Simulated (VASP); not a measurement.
Wanted: the native input for a VASP 6.6.1 run.

* Task: single point
* Functional: PBE
* Potentials or basis: VASP PAW PBE potentials, release 64 (Cs_sv, I)
* Cutoff: 520 eV
* k mesh: 6 × 6 × 6
* Occupations: gaussian, width 0.05 eV
* Spin: no spin polarisation
* Dipole correction: no
* Further INCAR settings: ALGO = Normal; EDIFF = 1e-06; NBANDS = 15

The structure of CsI lies in POSCAR:

```
CsI
1.0
    4.3840320000      0.0000000000      0.0000000000
    0.0000000000      4.3840320000      0.0000000000
    0.0000000000      0.0000000000      4.7493680000
Cs I
1 1
Direct
    0.0000000000      0.0000000000      0.0000000000
    0.5000000000      0.5000000000      0.5000000000
```

This cell differs from its parent crystal: strain -0.040 along x and y, +0.040 along z.

These files were run (other wordings do the same):

INCAR

```
SYSTEM = CsI
PREC     = Accurate       ! precision mode
ENCUT    = 520            ! plane-wave cutoff, eV
EDIFF    = 1E-6           ! SCF threshold, eV
ISMEAR   = 0              ! smearing method
SIGMA    = 0.05           ! smearing width, eV
LREAL    = .FALSE.        ! projectors in reciprocal space
LASPH    = .TRUE.         ! aspherical terms in the spheres
NELM     = 60             ! most SCF steps
ALGO     = Normal         ! electronic algorithm
ISIF     = 2              ! what is computed and relaxed
LWAVE    = .FALSE.        ! write WAVECAR
LCHARG   = .FALSE.        ! write CHGCAR
GGA      = PE             ! functional
NBANDS   = 15             ! bands
```

KPOINTS

```
Automatic mesh
0
G
  6 6 6
  0 0 0
```

Potentials or basis: VASP PAW PBE potentials, release 64 (Cs_sv, I).

Command:

```sh
$ cat potpaw_PBE.64/Cs_sv/POTCAR potpaw_PBE.64/I/POTCAR > POTCAR
$ mpirun -np 1 vasp_std > vasp.out
```

It gave:

```
Pressure               : 1.4 GPa
Band gap on the k mesh : 3.63 eV, indirect (least direct gap 3.72 eV)
```

Caveat: the cell differs from its parent crystal (strain -0.040 along x and y, +0.040 along z); spin-orbit coupling is left out, which moves the levels of the heavy elements.

It took 50 s on 1 thread of Intel Xeon 8259CL (shared host), peak memory 0.23 GiB.
